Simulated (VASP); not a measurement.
# CsCl (Fm-3m) in VASP: notebook

CsCl is run at these levels: PBE; tasks: single point.

Program: VASP 6.6.1. These are calculated values, not measurements. Logs are shortened: lines on timing, memory, paths and dates and some standing lists are left out, and cuts for length are marked.

## 1. The cell of the first run

Symmetry: Fm-3m, No. 225, cubic system. Conventional cell: a = 7.191 Å, b = 7.191 Å, c = 7.191 Å, α = 90.00°, β = 90.00°, γ = 90.00°. Within 4.7 Å of Cs (site symmetry m-3m) lie 6 Cl at 3.60 Å. Cl (site symmetry m-3m) has 6 Cs at 3.60 Å within 4.7 Å.

## 2. Single point, PBE

INCAR

```
PREC = Accurate
ENCUT = 500
EDIFF = 1E-6
ISMEAR = 0
SIGMA = 0.1
LREAL = False
LASPH = True
NELM = 120
ALGO = Normal
ISIF = 2
LWAVE = False
LCHARG = False
GGA = PE
NBANDS = 15
GGA_COMPAT = False
```

KPOINTS

```
regular mesh
0
Gamma
  4 4 4
```

POSCAR

```
CsCl
1.0
    0.0000000000      3.5955159094      3.5955159094
    3.5955159094      0.0000000000      3.5955159094
    3.5955159094      3.5955159094      0.0000000000
Cs Cl
1 1
Direct
    0.0000000000      0.0000000000      0.0000000000
    0.5000000000      0.5000000000      0.5000000000
```

Potentials or basis: VASP PAW PBE potentials, release 64 (Cs_sv, Cl).

Command:

```
> cat potpaw_PBE.64/Cs_sv/POTCAR potpaw_PBE.64/Cl/POTCAR > POTCAR
> mpirun -np 1 vasp_std > vasp.out
```

OUTCAR:

```text
PREC = Accurate
   ENCUT = 500
   EDIFF = 1E-6
   ISMEAR = 0
   LREAL = False
   LASPH = True
   NELM = 120
   ISIF = 2
   GGA = PE

 ion  position               nearest neighbor table
   1  0.000  0.000  0.000-
   2  0.500  0.500  0.500-

  LATTYP: Found a face centered cubic cell.
 ALAT       =     7.1910318188

  Lattice vectors:

 A1 = (   0.0000000000,   3.5955159094,   3.5955159094)
 A2 = (   3.5955159094,   0.0000000000,   3.5955159094)
 A3 = (   3.5955159094,   3.5955159094,   0.0000000000)

Analysis of symmetry for initial positions (statically):
=====================================================================
 Subroutine PRICEL returns:
 Original cell was already a primitive cell.

 Routine SETGRP: Setting up the symmetry group for a
 face centered cubic supercell.

 Subroutine GETGRP returns: Found 48 space group operations
 (whereof 48 operations were pure point group operations)
 out of a pool of 48 trial point group operations.

The static configuration has the point symmetry O_h .

Analysis of symmetry for dynamics (positions and initial velocities):
=====================================================================
 Subroutine PRICEL returns:
 Original cell was already a primitive cell.

 Routine SETGRP: Setting up the symmetry group for a
 face centered cubic supercell.

 Subroutine GETGRP returns: Found 48 space group operations
 (whereof 48 operations were pure point group operations)
 out of a pool of 48 trial point group operations.

The dynamic configuration has the point symmetry O_h .

 Subroutine INISYM returns: Found 48 space group operations
 (whereof 48 operations are pure point group operations),
 and found     1 'primitive' translations

----------------------------------------------------------------------------------------

                                     Primitive cell

  volume of cell :      92.9638

  direct lattice vectors                    reciprocal lattice vectors
     0.000000000  3.595515909  3.595515909    -0.139062102  0.139062102  0.139062102
     3.595515909  0.000000000  3.595515909     0.139062102 -0.139062102  0.139062102
     3.595515909  3.595515909  0.000000000     0.139062102  0.139062102 -0.139062102

  length of vectors
     5.084827363  5.084827363  5.084827363     0.240862626  0.240862626  0.240862626

  position of ions in fractional coordinates (direct lattice)
     0.000000000  0.000000000  0.000000000
     0.500000000  0.500000000  0.500000000

  ion indices of the primitive-cell ions
   primitive index   ion index
                 1           1
                 2           2

----------------------------------------------------------------------------------------

 KPOINTS: regular mesh

Automatic generation of k-mesh.
 Grid dimensions read from file:
 generate k-points for:    4    4    4

 Generating k-lattice:

  Cartesian coordinates                     Fractional coordinates (reciprocal lattice)
    -0.034765525  0.034765525  0.034765525     0.250000000  0.000000000  0.000000000
     0.034765525 -0.034765525  0.034765525     0.000000000  0.250000000  0.000000000
     0.034765525  0.034765525 -0.034765525     0.000000000  0.000000000  0.250000000

  Length of vectors
     0.060215657  0.060215657  0.060215657

  Shift w.r.t. Gamma in fractional coordinates (k-lattice)
     0.000000000  0.000000000  0.000000000

 Subroutine IBZKPT returns following result:
 ===========================================

 Found      8 irreducible k-points:

 Following reciprocal coordinates:
            Coordinates               Weight
  0.000000  0.000000  0.000000      1.000000
  0.250000  0.000000  0.000000      8.000000
  0.500000  0.000000  0.000000      4.000000
  0.250000  0.250000  0.000000      6.000000
  0.500000  0.250000  0.000000     24.000000
 -0.250000  0.250000  0.000000     12.000000
  0.500000  0.500000  0.000000      3.000000
 -0.250000  0.500000  0.250000      6.000000
   k-points           NKPTS =      8   k-points in BZ     NKDIM =      8   number of bands    NBANDS=     15
   number of dos      NEDOS =    301   number of ions     NIONS =      2
   total plane-waves  NPLWV =  64000
   dimension x,y,z NGX =    40 NGY =   40 NGZ =   40
   dimension x,y,z NGXF=    80 NGYF=   80 NGZF=   80
   ions per type =               1   1
   NGX,Y,Z   is equivalent  to a cutoff of  13.08, 13.08, 13.08 a.u.
   NGXF,Y,Z  is equivalent  to a cutoff of  26.16, 26.16, 26.16 a.u.
 SYSTEM =  unknown system
   PREC   = accura    normal or accurate (medium, high low for compatibility)
   ISTART =      0    job   : 0-new  1-cont  2-samecut
   ICHARG =      2    charge: 1-file 2-atom 10-const
   ISPIN  =      1    spin polarized calculation?
   LNONCOLLINEAR =      F non collinear calculations
   LSORBIT =      F    spin-orbit coupling
   LASPH  =      T    aspherical Exc in radial PAW
   ENCUT  =  500.0 eV  36.75 Ry    6.06 a.u.   9.27  9.27  9.27*2*pi/ulx,y,z
   NELM   =    120;   NELMIN=  2; NELMDL= -5     # of ELM steps
   EDIFF  = 0.1E-05   stopping-criterion for ELM
   LREAL  =      F    real-space projection
   EDIFFG = 0.1E-04   stopping-criterion for IOM
   NSW    =      0    number of steps for IOM
   IBRION =     -1    ionic relax: 0-MD 1-quasi-New 2-CG
   NFREE  =      0    steps in history (QN), initial steepest desc. (CG)
   ISIF   =      2    stress and relaxation
   ISYM   =      2    0-nonsym 1-usesym 2-fastsym
   POTIM  = 0.5000    time-step for ionic-motion
   TEBEG  =    0.0;   TEEND  =   0.0 temperature during run
   PSTRESS=    0.0 pullay stress
   NELECT =      16.0000    total number of electrons
   NUPDOWN=      -1.0000    fix difference up-down
   EMIN   =  10.00;   EMAX   =-10.00  energy-range for DOS
   EFERMI =   0.00;   METHOD = LEGACY
   ISMEAR =     0;   SIGMA  =   0.10  broadening in eV -4-tet -1-fermi 0-gaus
   EFERMI_NEDOS =   21; number of points for ismear=-14 and -15
   IALGO  =     38    algorithm
   IMIX   =      4    mixing-type and parameters
     AMIX     =   0.40;   BMIX     =  1.00
     AMIX_MAG =   1.60;   BMIX_MAG =  1.00
  volume/ion in A,a.u.               =      46.48       313.68
  Fermi-wavevector in a.u.,A,eV,Ry     =   0.910633  1.720848 11.282677  0.829253
  Thomas-Fermi vector in A             =   2.034819
   LORBIT       =      0    0 simple, 1 ext, 2 COOP (PROOUT), +10 PAW based schemes
   GGA     = PE    functional components
   LHFCALC =     F    Hartree Fock is set to
   AEXX    =    0.0000 exact exchange contribution
   IVDW    =     0    specifies the selected vdW correction
   LEPSILON=     F    determine dielectric tensor
   LRPA    =     F    only Hartree local field effects (RPA)
 non-spin polarized calculation
 Gauss-broadening in eV      SIGMA  =   0.10
  energy-cutoff  :      500.00
  volume of cell :       92.96
 maximum number of plane-waves:      2397
 NGX is ok and might be reduce to    40
   NGX = 19   NGY = 19   NGZ = 19

 number of electron      16.0000000 magnetization

 Free energy of the ion-electron system (eV)
  ---------------------------------------------------
  ext. energy  EPLUGINS =         0.00000000
  ---------------------------------------------------
  free energy    TOTEN  =        -6.63069549 eV

  energy without entropy =       -6.63069549  energy(sigma->0) =       -6.63069549

 E-fermi :  -1.3427     XC(G=0):  -6.9013

 val. band max:       -1.8579305161   @ k =   0.0000   0.0000   0.0000
 cond. band min:       2.8383884393   @ k =   0.0000   0.0000   0.0000
 fundamental gap:      4.6963189554
 Fermi energy:        -1.3426762492

 k-point     1 :       0.0000    0.0000    0.0000
  band No.  band energies     occupation
      1     -20.9809      2.00000
      2     -13.6805      2.00000
      3      -7.7071      2.00000
      4      -7.7071      2.00000
      5      -7.7071      2.00000
      6      -1.8579      2.00000
      7      -1.8579      2.00000
      8      -1.8579      2.00000
      9       2.8384      0.00000
     10       5.1102      0.00000
     11       5.1102      0.00000
     12       5.1102      0.00000
     13       5.9677      0.00000
     14       5.9677      0.00000
     15       8.7794      0.00000

 k-point     2 :       0.2500    0.0000    0.0000
  band No.  band energies     occupation
      1     -20.9698      2.00000
      2     -13.6989      2.00000
      3      -7.7574      2.00000
      4      -7.7136      2.00000
      5      -7.7136      2.00000
      6      -2.1557      2.00000
      7      -2.0025      2.00000
      8      -2.0025      2.00000
      9       3.9116      0.00000
     10       4.9796      0.00000
     11       5.7061      0.00000
     12       5.7061      0.00000
     13       6.6923      0.00000
     14       6.6923      0.00000
     15      10.1450      0.00000

 k-point     3 :       0.5000    0.0000    0.0000
  band No.  band energies     occupation
      1     -20.9587      2.00000
      2     -13.7173      2.00000
      3      -7.8074      2.00000
      4      -7.7199      2.00000
      5      -7.7199      2.00000
      6      -2.3990      2.00000
      7      -2.1377      2.00000
      8      -2.1377      2.00000
      9       4.8785      0.00000
     10       5.6568      0.00000
     11       6.5920      0.00000
     12       6.5920      0.00000
     13       8.2426      0.00000
     14       8.2426      0.00000
     15       8.8153      0.00000

 k-point     4 :       0.2500    0.2500    0.0000
  band No.  band energies     occupation
      1     -20.9666      2.00000
      2     -13.6924      2.00000
      3      -7.7693      2.00000
      4      -7.7683      2.00000
      5      -7.7683      2.00000
      6      -2.2080      2.00000
      7      -1.8745      2.00000
      8      -1.8745      2.00000
      9       3.9607      0.00000
     10       4.2439      0.00000
     11       6.3190      0.00000
     12       6.3190      0.00000
     13       6.3659      0.00000
     14       7.0534      0.00000
     15      10.4513      0.00000

 k-point     5 :       0.5000    0.2500    0.0000
  band No.  band energies     occupation
      1     -20.9559      2.00000
      2     -13.6980      2.00000
      3      -7.8905      2.00000
      4      -7.8013      2.00000
      5      -7.7757      2.00000
      6      -2.1385      2.00000
      7      -2.0160      2.00000
      8      -2.0009      2.00000
      9       4.4307      0.00000
     10       5.2730      0.00000
     11       6.3762      0.00000
     12       6.9842      0.00000
     13       7.6118      0.00000
     14       7.7674      0.00000
     15       8.2249      0.00000

 k-point     6 :      -0.2500    0.2500    0.0000
  band No.  band energies     occupation
      1     -20.9592      2.00000
      2     -13.7045      2.00000
      3      -7.8464      2.00000
      4      -7.7803      2.00000
      5      -7.7211      2.00000
      6      -2.2943      2.00000
      7      -2.1223      2.00000
      8      -1.9048      2.00000
      9       4.8013      0.00000
     10       4.9931      0.00000
     11       6.1850      0.00000
     12       6.2627      0.00000
     13       7.7035      0.00000
     14       7.8041      0.00000
     15       8.4066      0.00000

 k-point     7 :       0.5000    0.5000    0.0000
  band No.  band energies     occupation
      1     -20.9531      2.00000
      2     -13.6786      2.00000
      3      -8.0155      2.00000
      4      -7.8296      2.00000
      5      -7.8296      2.00000
      6      -1.9080      2.00000
      7      -1.8639      2.00000
      8      -1.8639      2.00000
      9       3.6941      0.00000
     10       5.2007      0.00000
     11       6.8834      0.00000
     12       6.9400      0.00000
     13       7.5186      0.00000
     14       7.9876      0.00000
     15       7.9876      0.00000

 k-point     8 :      -0.2500    0.5000    0.2500
  band No.  band energies     occupation
      1     -20.9527      2.00000
      2     -13.6912      2.00000
      3      -7.9236      2.00000
      4      -7.9236      2.00000
      5      -7.7352      2.00000
      6      -2.1762      2.00000
      7      -1.9036      2.00000
      8      -1.9036      2.00000
      9       4.9229      0.00000
     10       4.9229      0.00000
     11       5.9041      0.00000
     12       7.0014      0.00000
     13       7.7439      0.00000
     14       8.0084      0.00000
     15       9.3820      0.00000

------------------------ aborting loop because EDIFF is reached ----------------------------------------

  FORCE on cell =-STRESS in cart. coord.  units (eV):
  Direction    XX          YY          ZZ          XY          YZ          ZX
  --------------------------------------------------------------------------------------
  -------------------------------------------------------------------------------------
  Total       -0.3039031     -0.3039031     -0.3039031      0.0000000     -0.0000000     -0.0000000
  in kB       -5.2375971     -5.2375971     -5.2375971      0.0000000     -0.0000000     -0.0000000
  external PRESSURE =      -5.2375971 kB  Pullay stress =       0.0000000 kB

 VOLUME and BASIS-vectors are now :
 -----------------------------------------------------------------------------
  energy-cutoff  :      500.00
  volume of cell :       92.96
      direct lattice vectors                 reciprocal lattice vectors
     0.000000000  3.595515909  3.595515909    -0.139062102  0.139062102  0.139062102
     3.595515909  0.000000000  3.595515909     0.139062102 -0.139062102  0.139062102
     3.595515909  3.595515909  0.000000000     0.139062102  0.139062102 -0.139062102

 POSITION                                       TOTAL-FORCE (eV/Angst)
 -----------------------------------------------------------------------------------
      0.00000      0.00000      0.00000         0.000000      0.000000      0.000000
      3.59552      3.59552      3.59552        -0.000000     -0.000000      0.000000
 -----------------------------------------------------------------------------------
    total drift:                                0.000000     -0.000000      0.000000

  FREE ENERGIE OF THE ION-ELECTRON SYSTEM (eV)
  ---------------------------------------------------
  free  energy   TOTEN  =        -6.6306954879 eV

  energy  without entropy=       -6.6306954879  energy(sigma->0) =       -6.63069549
```

It took 14 s on 1 thread of Intel Xeon Platinum 8488C (Sapphire Rapids), shared host; peak memory 0.23 GiB.

Results:

```yaml
Free_energy: -6.6307 eV
Pressure: -0.5 GPa
Band_gap_on_the_k_mesh: 4.70 eV, direct
```

Caveat: spin-orbit coupling is left out, which moves the levels of the heavy elements.

(Continued in part 2 of 2.)
